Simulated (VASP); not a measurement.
A run of VASP 6.6.1 is set up as follows.

POSCAR

```
Ti23AlHO48
1.0
    9.1874000000      0.0000000000      0.0000000000
    0.0000000000      9.1874000000      0.0000000000
    0.0000000000      0.0000000000      8.8761000000
H O Ti Al
1 48 23 1
Direct
    0.7281365023      0.5522904326      0.3335267852
    0.6559239134      0.6299514530      0.3334664489
    0.9015681098      0.5975241013      0.1688642105
    0.9016085637      0.5975624432      0.4980080915
    0.8412309065      0.3516115927      0.3334295620
    0.5917475156      0.3989847989      0.1705603754
    0.5917265410      0.3990048045      0.4962313741
    0.8437050947      0.8455576669      0.3334463974
    0.6522892580      0.6504866988      0.0012505530
    0.6523272886      0.6504796691      0.6656154449
    0.4026276572      0.5956344057      0.1714516646
    0.4026035431      0.5956239584      0.4954416726
    0.5949683236      0.8976169956      0.1688371380
    0.5949862170      0.8976702559      0.4980907365
    0.8440007191      0.3479507530      0.0006533175
    0.8439600885      0.3480045741      0.6662151986
    0.1524309740      0.6511324143      0.3334231412
    0.6508510683      0.1491978432      0.3334466592
    0.8455980526      0.8473086866     -0.0016717981
    0.8456009863      0.8473371698      0.6686109941
    0.0959016934      0.4008629672      0.1658058497
    0.0958965006      0.4008560612      0.5010908518
    0.3455972166      0.3485143459      0.3334450487
    0.3452182211      0.8477712910      0.3334432716
    0.9003706813      0.5978445853      0.8334630950
    0.0947974771      0.9020332263      0.1673955064
    0.0947648766      0.9019918512      0.4994737009
    0.5961162429      0.4012842884      0.8334549974
    0.9006924470      0.0984263547      0.1672157827
    0.9006572762      0.0984524419      0.4996574378
    0.1506176012      0.6510776015      0.0005308717
    0.1506231444      0.6510657561      0.6663636642
    0.6501569400      0.1503175643     -0.0000356162
    0.6500818212      0.1504126232      0.6669449287
    0.3457166619      0.3469049345     -0.0005257942
    0.3457481014      0.3468634322      0.6674286072
    0.3464150896      0.8462417223      0.0001994318
    0.3464044188      0.8462274244      0.6666800668
    0.4020967247      0.5967273933      0.8334390188
    0.5951460684      0.9004703285      0.8334364366
    0.1528235360      0.1518651269      0.3334760677
    0.4016622762      0.0970295581      0.1667278957
    0.4016404962      0.0970037907      0.5001628123
    0.0938079878      0.4010383532      0.8334211958
    0.1524162707      0.1513937953      0.0006040474
    0.1524307316      0.1513543934      0.6662906538
    0.0958736347      0.9022625104      0.8334670855
    0.9020985516      0.0979168292      0.8333978399
    0.4009985739      0.0959594920      0.8334782918
    0.7518731924      0.7660463556      0.1597918738
    0.7518662902      0.7661189079      0.5071578223
    0.0117030544      0.5070615169      0.3334479065
    0.7554608768      0.2503367724      0.1667845105
    0.7556448369      0.2501712096      0.4999957022
    0.5096807108      0.4900860702      0.0049018704
    0.5097737182      0.4899985307      0.6618513758
   -0.0030239691      0.5131013061      0.0019692065
   -0.0030629540      0.5131802962      0.6649749869
    0.5017127291      0.0084440394      0.3334916742
    0.0062758656      0.0033032892      0.3334373662
    0.7346891146      0.7492502540      0.8334526381
    0.2661778604      0.7441979352      0.1661032518
    0.2661615251      0.7441809046      0.5007312602
    0.4983865448      0.0103254188     -0.0011216530
    0.4982941405      0.0104092632      0.6680667084
    0.7629972341      0.2431818802      0.8333576823
    0.0115334959     -0.0030270244      0.0016866108
    0.0117462764     -0.0031465740      0.6653571400
    0.2485415019      0.2572148672      0.1669491044
    0.2484717889      0.2573099221      0.5000009322
    0.2628606171      0.7397829648      0.8334260138
    0.2386322904      0.2609041930      0.8334958191
    0.4904732017      0.4937124754      0.3334185836
```

INCAR.step1

```
PREC = Accurate ; ENCUT = 580
ISMEAR = 0 ; SIGMA = 0.01
LREAL = Auto ; LASPH = True
NELM = 120 ; NBANDS = 326
ISYM = 0 ; GGA = PE
ALGO = Normal ; EDIFF = 1E-5
LWAVE = True ; LCHARG = False
GGA_COMPAT = False
```

The input INCAR.step2:

```
PREC = Accurate ; ENCUT = 580
EDIFF = 1E-6 ; ISMEAR = 0
SIGMA = 0.01 ; LREAL = Auto
LASPH = True ; NELM = 120
ALGO = Normal ; ISIF = 2
LWAVE = False ; LCHARG = False
METAGGA = R2SCAN ; LMIXTAU = True
NBANDS = 326 ; ISYM = 0
ISTART = 1 ; GGA_COMPAT = False
```

KPOINTS

```
Automatic mesh
0
Gamma
  1 1 1
```

Potentials or basis: VASP PAW PBE potentials, release 64 (H, O, Ti_sv, Al).

Command:

```bash
$ cat potpaw_PBE.64/H/POTCAR potpaw_PBE.64/O/POTCAR potpaw_PBE.64/Ti_sv/POTCAR potpaw_PBE.64/Al/POTCAR > POTCAR
$ cp INCAR.step1 INCAR
$ mpirun -np 1 vasp_gam > vasp.out
$ cp INCAR.step2 INCAR
$ mpirun -np 1 vasp_gam > vasp.out
```

**Question.** What does it give for the band gap on the k mesh?

**Answer.** 2.35 eV.

**Question.** Estimate the largest force.

**Answer.** 0.173 eV/Å.

**Question.** Predict the pressure.

**Answer.** 1.9 GPa.

Forces in eV/Å, atoms in the order of the input:
```
H    0.119 -0.125  0.000
O   -0.104  0.082 -0.001
O   -0.063  0.057  0.043
O   -0.065  0.056 -0.041
O    0.069  0.086  0.000
O    0.035 -0.030  0.124
O    0.037 -0.031 -0.122
O    0.063  0.056  0.001
O   -0.017 -0.027  0.038
O   -0.019 -0.026 -0.037
O    0.082 -0.090  0.037
O    0.083 -0.091 -0.038
O   -0.035  0.028 -0.013
O   -0.034  0.028  0.010
O    0.062  0.072 -0.005
O    0.062  0.072  0.003
O    0.060  0.058  0.001
O    0.046  0.039  0.000
O    0.074  0.067 -0.083
O    0.073  0.066  0.082
O   -0.015  0.012 -0.021
O   -0.017  0.014  0.021
O    0.086  0.092  0.001
O    0.059  0.068  0.001
O   -0.070  0.065  0.000
O    0.080 -0.086  0.028
O    0.082 -0.086 -0.029
O    0.082 -0.079  0.000
O    0.016 -0.015 -0.012
O    0.020 -0.019  0.013
O    0.030  0.025  0.005
O    0.030  0.026 -0.007
O    0.037  0.033 -0.001
O    0.039  0.029 -0.003
O    0.039  0.038 -0.011
O    0.037  0.038  0.011
O    0.057  0.063 -0.019
O    0.055  0.064  0.016
O    0.090 -0.088  0.003
O   -0.029  0.031  0.000
O    0.012  0.015 -0.001
O   -0.055  0.055  0.005
O   -0.056  0.057 -0.007
O   -0.073  0.072  0.002
O    0.008  0.010  0.007
O    0.010  0.013 -0.008
O    0.087 -0.091  0.005
O    0.073 -0.068  0.003
O   -0.090  0.086  0.002
Ti  -0.037 -0.131  0.090
Ti  -0.036 -0.134 -0.092
Ti  -0.093 -0.073  0.001
Ti  -0.084 -0.008  0.005
Ti  -0.091 -0.005 -0.007
Ti  -0.091  0.075 -0.032
Ti  -0.092  0.075  0.036
Ti   0.003 -0.117 -0.028
Ti   0.001 -0.119  0.024
Ti  -0.037 -0.086  0.000
Ti  -0.068 -0.024  0.004
Ti   0.095 -0.005  0.001
Ti  -0.129  0.043  0.010
Ti  -0.127  0.044 -0.011
Ti  -0.008 -0.100  0.022
Ti  -0.007 -0.103 -0.022
Ti  -0.124  0.051  0.007
Ti  -0.106  0.024 -0.029
Ti  -0.113  0.024  0.022
Ti   0.016 -0.070 -0.003
Ti   0.016 -0.070  0.001
Ti  -0.120  0.081  0.002
Ti   0.086 -0.098 -0.002
Al  -0.004  0.004  0.003
```

Caveat: the k points lie up to 0.71 Å⁻¹ apart; the PAW data sets were made with another functional, which shifts forces and pressure a little.

The r2SCAN single point behind this (73 atoms in its input) took 88 min of wall time on one MPI rank of Intel Xeon 8259CL. The host was shared with other jobs, which can slow a run.
